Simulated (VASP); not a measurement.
Runs of VASP 6.6.1 on Ta. The structure is that of space group Im-3m (No. 229), or close to it. The cells are those of the table. 

```tsv
level	potentials or basis	cell	k mesh	cutoff (eV)	smearing	grid for exact exchange (PRECFOCK)	share of exact exchange	screening parameter	gap on the mesh (eV)	pressure (GPa)
B3LYP	VASP PAW PBE potentials, release 64 (Ta_pv)	a = 2.860 Å, angles 109.5°, 1 atom	6 × 6 × 6	520	fermi-dirac 0.05 eV	Normal	0.2	-	none	8.7
LDA	VASP PAW LDA potentials, release 64 (Ta_sv_GW)	a = 2.725 Å, angles 109.5°, 1 atom	11 × 11 × 11	500	fermi-dirac 0.05 eV	-	-	-	none	27.0
HSE06	VASP PAW PBE potentials, release 64 (Ta_pv)	a = 2.882 Å, angles 109.5°, 1 atom	6 × 6 × 6	520	fermi-dirac 0.05 eV	Normal	0.25	0.2079 1/Å	none	-1.2
PBE-based screened hybrid with 25 % exact exchange	VASP PAW PBE potentials, release 64 (Ta_pv)	a = 2.881 Å, angles 109.5°, 1 atom	6 × 6 × 6	520	fermi-dirac 0.05 eV	Normal	0.25	0.3 1/Å	none	-1.2
LDA	VASP PAW LDA potentials, release 64 (Ta_sv_GW)	a = 2.744 Å, angles 109.5°, 1 atom	11 × 11 × 11	500	fermi-dirac 0.05 eV	-	-	-	none	20.3
B3LYP+D4	VASP PAW PBE potentials, release 64 (Ta_pv)	a = 3.081 Å, angles 109.5°, 1 atom	7 × 7 × 7	400	gaussian 0.05 eV	Normal	0.2	-	none	-30.6
HF	VASP PAW PBE potentials, release 64 (Ta_pv)	a = 2.939 Å, angles 109.5°, 1 atom	6 × 6 × 6	520	fermi-dirac 0.05 eV	Normal	1	-	none	(b)
LDA	VASP PAW LDA potentials, release 64 (Ta_sv_GW)	a = 2.818 Å, angles 109.5°, 1 atom	11 × 11 × 11	500	fermi-dirac 0.05 eV	-	-	-	none	(a)
```

Alike in all rows: task single point; no spin polarisation.

Problem. Fill in the values left out.

Solution. (a) -1.0; (b) -6.9.

Caveats: some runs use coarse meshes; spin-orbit coupling is left out, which moves the levels of the heavy elements; the PAW data sets were made with another functional, which shifts forces and pressure a little (at least some runs); the cell stands under pressure (at least some runs); the cell stands under tension (at least some runs).

A k mesh can miss the band edges, and the runs leave out spin-orbit coupling on Ta.

A gap of «none» marks levels without a gap at the run's occupations.

The runs don't all hold the same shells in valence.

Timing: 8 timed runs behind this took 3.6 s to 42 min of wall time each (median 21 min), on one MPI rank of various AMD EPYC and Intel Xeon processors. Of these: LDA single point (3 runs), 3.6 to 13 s each; B3LYP+D4 single point, 16 min; B3LYP single point, 29 min; HSE06 single point, 37 min; HF single point, 42 min. Launch command: `mpirun -np 1 vasp_std > vasp.out`. The times give a sense of scale, and aren't a controlled comparison. The hosts were shared with other jobs.
